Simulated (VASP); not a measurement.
In3B2H3:

```xyz
8
Lattice="6.1844 0.0000 0.0000 -3.0922 5.3558 0.0000 0.0000 0.0000 4.0890" Properties=species:S:1:pos:R:3 pbc="T T T"
In    3.0922    0.0000    2.0445
In   -1.5461    2.6779    2.0445
In    1.5461    2.6779    2.0445
B     0.0000    3.5706    2.0445
B     3.0922    1.7853    2.0445
H     3.0922    0.0000    0.0000
H    -1.5461    2.6779    0.0000
H     1.5461    2.6779    0.0000
```

The cell was generated, and may not be a known phase.

```yaml
Program: VASP 6.6.1
Task: relaxation of cell and atoms
Functional: PBE
Potentials_or_basis: VASP PAW PBE potentials, release 64 (In_d, B, H)
Cutoff: 500 eV
k_mesh: 2 × 2 × 3
Occupations: gaussian, width 0.15 eV
Spin: no spin polarisation
```

At the start: pressure 42.7 GPa; volume 16.93 Å³/atom.

**Question.** Where does the relaxation end?

**Answer.** Over 10 steps the energy falls by 1161.0 meV/atom and the volume is 25.44 Å³/atom (+50.3 %); space group P6/mmm (No. 191, to 0.1 Å) before and after.

The path:
```tsv
step	energy change (eV)	largest force (eV/Å)	pressure (GPa)	volume (Å³)
1	0.0000	0.0000	42.74	135.44
2	-8.8115	0.0000	-3.73	239.28
3	-9.1581	0.0000	0.73	203.30
4	-9.1993	0.0000	-1.06	213.54
5	-9.2022	0.0000	-0.74	211.52
6	-9.2007	0.0000	-0.46	209.82
7	-9.2426	0.0000	-0.14	206.73
8	-9.2766	0.0000	0.41	202.04
9	-9.2781	0.0000	0.61	200.70
10	-9.2879	0.0000	0.11	203.56
```

Final structure:
```
CELL_PARAMETERS angstrom
7.74049 0.00000 0.00000
-3.87024 6.70346 0.00000
0.00000 0.00000 3.92300
ATOMIC_POSITIONS crystal
In 0.50000 0.00000 0.50000
In 0.00000 0.50000 0.50000
In 0.50000 0.50000 0.50000
B 0.33333 0.66667 0.50000
B 0.66667 0.33333 0.50000
H 0.50000 0.00000 0.00000
H 0.00000 0.50000 0.00000
H 0.50000 0.50000 0.00000
```

Caveat: the k points lie up to 0.53 Å⁻¹ apart in the final cell, too coarse for converged energies and pressures of a metal; the volume moved by over 15 % at a fixed basis, so the end points are rough.

The PBE cell relaxation behind this (8 atoms in its input) took 6.3 min of wall time on one MPI rank of Intel Xeon 8259CL. Command: `mpirun -np 1 vasp_std > vasp.out`. The host was shared with other jobs.
